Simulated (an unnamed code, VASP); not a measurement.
Te4Mo3 in VASP and in the unnamed code

```
CELL_PARAMETERS angstrom
5.01478 2.89528 3.87686
-5.01478 2.89528 3.87686
0.00000 -5.79057 3.87686
ATOMIC_POSITIONS crystal
Te 0.29033 0.29033 0.29033
Te 0.70967 0.70967 0.70967
Te 0.87847 0.61732 0.24841
Te 0.24841 0.87847 0.61732
Te 0.61732 0.24841 0.87847
Te 0.12153 0.38268 0.75159
Te 0.75159 0.12153 0.38268
Te 0.38268 0.75159 0.12153
Mo 0.95439 0.25882 0.08056
Mo 0.08056 0.95439 0.25882
Mo 0.25882 0.08056 0.95439
Mo 0.04561 0.74118 0.91944
Mo 0.91944 0.04561 0.74118
Mo 0.74118 0.91944 0.04561
```

Alike in both runs: functional LDA; k mesh 6 × 6 × 6; occupations gaussian, width 0.1 eV; no spin polarisation.

The unnamed code relaxed the structure, and its values are those at the end. VASP's run is a single point on that final structure, the one shown.

|  | VASP | unnamed code |
| --- | --- | --- |
| version | VASP 6.6.1 | unnamed code |
| potentials or method | VASP PAW LDA potentials, release 64 (Te, Mo_sv) | scalar-relativistic, plane waves, PAW |
| plane-wave cutoff (eV) | 500 | 420 |
| valence electrons in the cell | 132 | 212 |

The unnamed code gave:

| Property | Result |
| --- | --- |
| gap on the k mesh at the Fermi level (eV) | none |
| pressure (GPa) | 0.0 |
| rms of the force components (eV/Å) | 0.002 |

**Question.** What did VASP give for the same quantities?

**Answer.** gap on the k mesh at the Fermi level (eV): none; pressure (GPa): 0.3; rms of the force components (eV/Å): 0.036.

LDA's correlation is that of Perdew and Zunger in VASP and of Perdew and Wang (1992) in the unnamed code. A gap of «none» marks a metal or a gap that the smearing closes. VASP's potentials hold 132 valence electrons a cell and the unnamed code's 212, so a difference there can come from the potentials and not from the codes.

Spin-orbit coupling is off throughout.

Cost of the runs:

- unnamed code: 8.4 min of wall time on 4 threads of an Arm Neoverse N1, started by `dft run input.yaml --threads 4 --pin off --max-ram 10240MiB --backend cpu --events-out ev --progress --plain --runs-dir out`.

Each time is that of a single run on a shared host, so it is rough. The unnamed code's time covers its whole relaxation, of 8 steps. The unnamed code was a development build.
